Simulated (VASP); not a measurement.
# NiH3 (I4/mmm) in VASP: single point with PBE

Aim: the single point of NiH3 with PBE.

Everything below comes from runs of VASP 6.6.1. Logs are shortened: lines on timing, memory, paths and dates and some standing lists are left out, and cuts for length are marked.

### 1 The cell of the first run

It takes space group I4/mmm (No. 139, tetragonal). Conventional cell: a = 2.554 Å, b = 2.554 Å, c = 6.031 Å, α = 90.00°, β = 90.00°, γ = 90.00°. Within 2.4 Å of Ni (site symmetry 4/mmm) lie 12 H at 1.81 to 1.98 Å. Within 2.4 Å of H (site symmetry -4m2) lie 8 H at 1.81 to 1.98 Å and 4 Ni at 1.98 Å. Within 2.4 Å of H (site symmetry 4/mmm) lie 4 Ni at 1.81 Å and 8 H at 1.98 Å.

The cell was generated, and may not be a known phase.

### 2 Single point, PBE, collinear spin, ferromagnetic start

INCAR

```
SYSTEM = NiH3
  PREC = Accurate
  ENCUT = 600
  EDIFF = 1E-6
  ISMEAR = 0
  SIGMA = 0.15
  LREAL = .False.
  LASPH = .True.
  NELM = 200
  ALGO = Normal
  ISIF = 2
  LWAVE = .False.
  LCHARG = .False.
  ISPIN = 2
  MAGMOM = 2 0 0 0
  LORBIT = 11
  LMAXMIX = 4
  GGA = PE
  NBANDS = 18
  GGA_COMPAT = .False.
```

KPOINTS

```
regular mesh
0
Gamma
  6 6 6
  0 0 0
```

POSCAR

```
NiH3
1.0
   -1.2770922366      1.2770922366      3.0155384445
    1.2770922366     -1.2770922366      3.0155384445
    1.2770922366      1.2770922366     -3.0155384445
Ni H
1 3
Direct
    0.0000000000      0.0000000000      0.0000000000
    0.7500000000      0.2500000000      0.5000000000
    0.2500000000      0.7500000000      0.5000000000
    0.5000000000      0.5000000000      0.0000000000
```

Potentials or basis: VASP PAW PBE potentials, release 64 (Ni, H).

Run with:

```sh
cat potpaw_PBE.64/Ni/POTCAR potpaw_PBE.64/H/POTCAR > POTCAR
mpirun -np 1 vasp_std > vasp.out
```

OUTCAR:

```text
SYSTEM = NiH3
   PREC = Accurate
   ENCUT = 600
   EDIFF = 1E-6
   ISMEAR = 0
   LREAL = .False.
   LASPH = .True.
   NELM = 200
   ISIF = 2
   ISPIN = 2
   LORBIT = 11
   GGA = PE

 ion  position               nearest neighbor table
   1  0.000  0.000  0.000-   4 1.81   4 1.81   4 1.81   4 1.81   3 1.98   2 1.98   3 1.98   2 1.98
                             2 1.98   2 1.98   3 1.98   3 1.98
   2  0.750  0.250  0.500-   1 1.98   1 1.98   1 1.98   1 1.98
   3  0.250  0.750  0.500-   1 1.98   1 1.98   1 1.98   1 1.98
   4  0.500  0.500  0.000-   1 1.81   1 1.81   1 1.81   1 1.81

  LATTYP: Found a body centered tetragonal cell.
 ALAT       =     2.5541844732
 C/A-ratio  =     2.3612534460

  Lattice vectors:

 A1 = (  -1.2770922366,   1.2770922366,   3.0155384445)
 A2 = (   1.2770922366,  -1.2770922366,   3.0155384445)
 A3 = (   1.2770922366,   1.2770922366,  -3.0155384445)

Analysis of symmetry for initial positions (statically):
=====================================================================
 Subroutine PRICEL returns:
 Original cell was already a primitive cell.

 Routine SETGRP: Setting up the symmetry group for a
 body centered tetragonal supercell.

 Subroutine GETGRP returns: Found 16 space group operations
 (whereof 16 operations were pure point group operations)
 out of a pool of 16 trial point group operations.

The static configuration has the point symmetry D_4h.

Analysis of symmetry for dynamics (positions and initial velocities):
=====================================================================
 Subroutine PRICEL returns:
 Original cell was already a primitive cell.

 Routine SETGRP: Setting up the symmetry group for a
 body centered tetragonal supercell.

 Subroutine GETGRP returns: Found 16 space group operations
 (whereof 16 operations were pure point group operations)
 out of a pool of 16 trial point group operations.

The dynamic configuration has the point symmetry D_4h.

Analysis of structural, dynamic, and magnetic symmetry:
=====================================================================
 Subroutine PRICEL returns:
 Original cell was already a primitive cell.

 Routine SETGRP: Setting up the symmetry group for a
 body centered tetragonal supercell.

 Subroutine GETGRP returns: Found 16 space group operations
 (whereof 16 operations were pure point group operations)
 out of a pool of 16 trial point group operations.

The overall configuration has the point symmetry D_4h.

 Subroutine INISYM returns: Found 16 space group operations
 (whereof 16 operations are pure point group operations),
 and found     1 'primitive' translations

----------------------------------------------------------------------------------------

                                     Primitive cell

  volume of cell :      19.6729

  direct lattice vectors                    reciprocal lattice vectors
    -1.277092237  1.277092237  3.015538445     0.000000000  0.391514399  0.165807868
     1.277092237 -1.277092237  3.015538445     0.391514399  0.000000000  0.165807868
     1.277092237  1.277092237 -3.015538445     0.391514399  0.391514399  0.000000000

  length of vectors
     3.515025074  3.515025074  3.515025074     0.425177344  0.425177344  0.553684974

  position of ions in fractional coordinates (direct lattice)
     0.000000000  0.000000000  0.000000000
     0.750000000  0.250000000  0.500000000
     0.250000000  0.750000000  0.500000000
     0.500000000  0.500000000  0.000000000

  ion indices of the primitive-cell ions
   primitive index   ion index
                 1           1
                 2           2
                 3           3
                 4           4

----------------------------------------------------------------------------------------

 KPOINTS: regular mesh

Automatic generation of k-mesh.
 Grid dimensions read from file:
 generate k-points for:    6    6    6

 Generating k-lattice:

  Cartesian coordinates                     Fractional coordinates (reciprocal lattice)
     0.000000000  0.065252400  0.027634645     0.166666667  0.000000000  0.000000000
     0.065252400  0.000000000  0.027634645     0.000000000  0.166666667  0.000000000
     0.065252400  0.065252400  0.000000000     0.000000000  0.000000000  0.166666667

  Length of vectors
     0.070862891  0.070862891  0.092280829

  Shift w.r.t. Gamma in fractional coordinates (k-lattice)
     0.000000000  0.000000000  0.000000000

 Subroutine IBZKPT returns following result:
 ===========================================

 Found     30 irreducible k-points:

 Following reciprocal coordinates:
            Coordinates               Weight
  0.000000  0.000000  0.000000      1.000000
  0.166667 -0.000000  0.000000      8.000000
  0.333333 -0.000000  0.000000      8.000000
  0.500000  0.000000  0.000000      4.000000
  0.166667  0.166667  0.000000      8.000000
  0.333333  0.166667  0.000000     16.000000
[... 16 lines left out ...]
 -0.333333 -0.333333  0.166667      8.000000
 -0.166667 -0.333333  0.166667      8.000000
 [... further k-points ...]
   k-points           NKPTS =     30   k-points in BZ     NKDIM =     30   number of bands    NBANDS=     18
   number of dos      NEDOS =    301   number of ions     NIONS =      4
   total plane-waves  NPLWV =  21952
   dimension x,y,z NGX =    28 NGY =   28 NGZ =   28
   dimension x,y,z NGXF=    56 NGYF=   56 NGZF=   56
   ions per type =               1   3
   NGX,Y,Z   is equivalent  to a cutoff of  13.24, 13.24, 13.24 a.u.
   NGXF,Y,Z  is equivalent  to a cutoff of  26.49, 26.49, 26.49 a.u.
 SYSTEM =  NiH3
   PREC   = accura    normal or accurate (medium, high low for compatibility)
   ISTART =      0    job   : 0-new  1-cont  2-samecut
   ICHARG =      2    charge: 1-file 2-atom 10-const
   ISPIN  =      2    spin polarized calculation?
   LNONCOLLINEAR =      F non collinear calculations
   LSORBIT =      F    spin-orbit coupling
   LASPH  =      T    aspherical Exc in radial PAW
   ENCUT  =  600.0 eV  44.10 Ry    6.64 a.u.   7.02  7.02  7.02*2*pi/ulx,y,z
   NELM   =    200;   NELMIN=  2; NELMDL= -5     # of ELM steps
   EDIFF  = 0.1E-05   stopping-criterion for ELM
   LREAL  =      F    real-space projection
   EDIFFG = 0.1E-04   stopping-criterion for IOM
   NSW    =      0    number of steps for IOM
   IBRION =     -1    ionic relax: 0-MD 1-quasi-New 2-CG
   NFREE  =      0    steps in history (QN), initial steepest desc. (CG)
   ISIF   =      2    stress and relaxation
   ISYM   =      2    0-nonsym 1-usesym 2-fastsym
   POTIM  = 0.5000    time-step for ionic-motion
   TEBEG  =    0.0;   TEEND  =   0.0 temperature during run
   PSTRESS=    0.0 pullay stress
   NELECT =      13.0000    total number of electrons
   NUPDOWN=      -1.0000    fix difference up-down
   EMIN   =  10.00;   EMAX   =-10.00  energy-range for DOS
   EFERMI =   0.00;   METHOD = LEGACY
   ISMEAR =     0;   SIGMA  =   0.15  broadening in eV -4-tet -1-fermi 0-gaus
   EFERMI_NEDOS =   21; number of points for ismear=-14 and -15
   IALGO  =     38    algorithm
   IMIX   =      4    mixing-type and parameters
     AMIX     =   0.40;   BMIX     =  1.00
     AMIX_MAG =   1.60;   BMIX_MAG =  1.00
  volume/ion in A,a.u.               =       4.92        33.19
  Fermi-wavevector in a.u.,A,eV,Ry     =   1.425934  2.694625 27.664567  2.033288
  Thomas-Fermi vector in A             =   2.546265
   LORBIT       =     11    0 simple, 1 ext, 2 COOP (PROOUT), +10 PAW based schemes
   GGA     = PE    functional components
   LHFCALC =     F    Hartree Fock is set to
   AEXX    =    0.0000 exact exchange contribution
   IVDW    =     0    specifies the selected vdW correction
   LEPSILON=     F    determine dielectric tensor
   LRPA    =     F    only Hartree local field effects (RPA)
 spin polarized calculation
 Gauss-broadening in eV      SIGMA  =   0.15
  energy-cutoff  :      600.00
  volume of cell :       19.67
 maximum number of plane-waves:       672
   NGX = 15   NGY = 15   NGZ = 15

 number of electron      13.0000005 magnetization       0.0074621

 number of electron      13.0000005 magnetization      -0.0011076

 Free energy of the ion-electron system (eV)
  ---------------------------------------------------
  ext. energy  EPLUGINS =         0.00000000
  ---------------------------------------------------
  free energy    TOTEN  =       -13.61603440 eV

  energy without entropy =      -13.59965350  energy(sigma->0) =      -13.60784395

 E-fermi :   6.8875     XC(G=0): -12.2165

 val. band max:        6.8487489230   @ k =   0.5000   0.0000   0.0000
 cond. band min:       6.8955819789   @ k =  -0.3333   0.3333   0.1667
 fundamental gap:      0.0468330559
 Fermi energy:         6.8875467294

 spin component 1

 k-point     1 :       0.0000    0.0000    0.0000
  band No.  band energies     occupation
      1      -6.5816      1.00000
      2       1.8506      1.00000
      3       3.0773      1.00000
      4       4.8689      1.00000
      5       4.8689      1.00000
      6       5.2516      1.00000
[... 10 lines left out ...]
     17      38.8055      0.00000
     18      40.6827      0.00000
[... 466 lines left out ...]
      2       0.9255      1.00000
      3       2.9093      1.00000
      4       4.6630      1.00000
      5       4.9952      1.00000
      6       5.0703      1.00000
[... 10 lines left out ...]
     17      36.0784      0.00000
     18      36.2261      0.00000

 [... further k-points ...]

 spin component 2

 k-point     1 :       0.0000    0.0000    0.0000
  band No.  band energies     occupation
      1      -6.5817      1.00000
      2       1.8500      1.00000
      3       3.0759      1.00000
      4       4.8681      1.00000
      5       4.8681      1.00000
      6       5.2511      1.00000
[... 10 lines left out ...]
     17      38.8053      0.00000
     18      40.6827      0.00000
[... 466 lines left out ...]
      2       0.9252      1.00000
      3       2.9081      1.00000
      4       4.6621      1.00000
      5       4.9944      1.00000
      6       5.0696      1.00000
[... 10 lines left out ...]
     17      36.0783      0.00000
     18      36.2260      0.00000

 [... further k-points ...]
[... 5 lines left out ...]
  --------------------------------------------------------------------------------------
  -------------------------------------------------------------------------------------
  Total       -0.0202384     -0.0202384     -0.0405538      0.0000000      0.0000000      0.0000000
  in kB       -1.6482287     -1.6482287     -3.3027247      0.0000000      0.0000000      0.0000000
  external PRESSURE =      -2.1997273 kB  Pullay stress =       0.0000000 kB

 VOLUME and BASIS-vectors are now :
 -----------------------------------------------------------------------------
  energy-cutoff  :      600.00
  volume of cell :       19.67
      direct lattice vectors                 reciprocal lattice vectors
    -1.277092237  1.277092237  3.015538445     0.000000000  0.391514399  0.165807868
     1.277092237 -1.277092237  3.015538445     0.391514399  0.000000000  0.165807868
     1.277092237  1.277092237 -3.015538445     0.391514399  0.391514399  0.000000000

 POSITION                                       TOTAL-FORCE (eV/Angst)
 -----------------------------------------------------------------------------------
      0.00000      0.00000      0.00000        -0.000000      0.000000     -0.000000
     -0.00000      1.27709      1.50777         0.000000     -0.000000      0.000000
      1.27709     -0.00000      1.50777        -0.000000     -0.000000      0.000000
      0.00000      0.00000      3.01554        -0.000000      0.000000     -0.000000
 -----------------------------------------------------------------------------------
    total drift:                               -0.000000     -0.000000     -0.000000

  FREE ENERGIE OF THE ION-ELECTRON SYSTEM (eV)
  ---------------------------------------------------
  free  energy   TOTEN  =       -13.6160344038 eV

  energy  without entropy=      -13.5996535023  energy(sigma->0) =      -13.60784395

 total charge

# of ion       s       p       d       tot
------------------------------------------
    1        0.441   0.527   8.427   9.395
    2        0.435   0.020   0.000   0.456
    3        0.435   0.020   0.000   0.456
    4        0.487   0.030   0.000   0.517
--------------------------------------------------
tot          1.798   0.598   8.427  10.822

 magnetization (x)

# of ion       s       p       d       tot
------------------------------------------
    1       -0.000   0.000  -0.001  -0.001
    2       -0.000  -0.000   0.000  -0.000
    3       -0.000  -0.000   0.000  -0.000
    4        0.000   0.000   0.000   0.000
--------------------------------------------------
tot         -0.000   0.000  -0.001  -0.001
```

Wall time 64 s (1 thread of Intel Xeon 8259CL, shared host); peak memory 0.18 GiB.

Results:

- Free energy: -13.6160 eV
- Pressure: -0.2 GPa
- Net moment: 0.00 μB per cell
- Valence electrons inside the program's atomic spheres: Ni 9.39; H 0.46, 0.52 (each value once)

Levels at points of the mesh, in eV from the Fermi level:
Spin up:
| k point | band 2 | band 3 | band 4 | band 5 | band 6 | band 7 | band 8 | band 9 | band 10 | band 11 |
| --- | --- | --- | --- | --- | --- | --- | --- | --- | --- | --- |
| (0.00, 0.00, 0.00) | -5.04 | -3.81 | -2.02 | -2.02 | -1.64 | 3.58 | 4.75 | 5.65 | 15.99 | 15.99 |
| (0.50, 0.00, 0.00) | -7.27 | -3.77 | -2.48 | -2.17 | -1.75 | -0.92 | -0.04 | 6.75 | 13.12 | 16.65 |
| (0.50, 0.50, 0.00) | -5.34 | -3.66 | -2.63 | -2.08 | -1.05 | 2.43 | 3.05 | 4.23 | 5.47 | 7.09 |
| (0.50, 0.50, 0.50) | -9.51 | -4.29 | -1.75 | -1.75 | -1.63 | -1.62 | 5.69 | 11.83 | 11.83 | 12.24 |
Spin down:
| k point | band 3 | band 4 | band 5 | band 6 | band 7 | band 8 | band 9 | band 10 |
| --- | --- | --- | --- | --- | --- | --- | --- | --- |
| (0.00, 0.00, 0.00) | -3.81 | -2.02 | -2.02 | -1.64 | 3.58 | 4.75 | 5.65 | 15.99 |
| (0.50, 0.00, 0.00) | -3.77 | -2.48 | -2.17 | -1.75 | -0.92 | -0.04 | 6.75 | 13.12 |
| (0.50, 0.50, 0.00) | -3.66 | -2.63 | -2.08 | -1.05 | 2.42 | 3.05 | 4.23 | 5.47 |
| (0.50, 0.50, 0.50) | -4.29 | -1.75 | -1.75 | -1.63 | -1.62 | 5.69 | 11.83 | 11.83 |

Caveat: the k points lie up to 0.45 Å⁻¹ apart; the moments typed at the start vanished in this run.
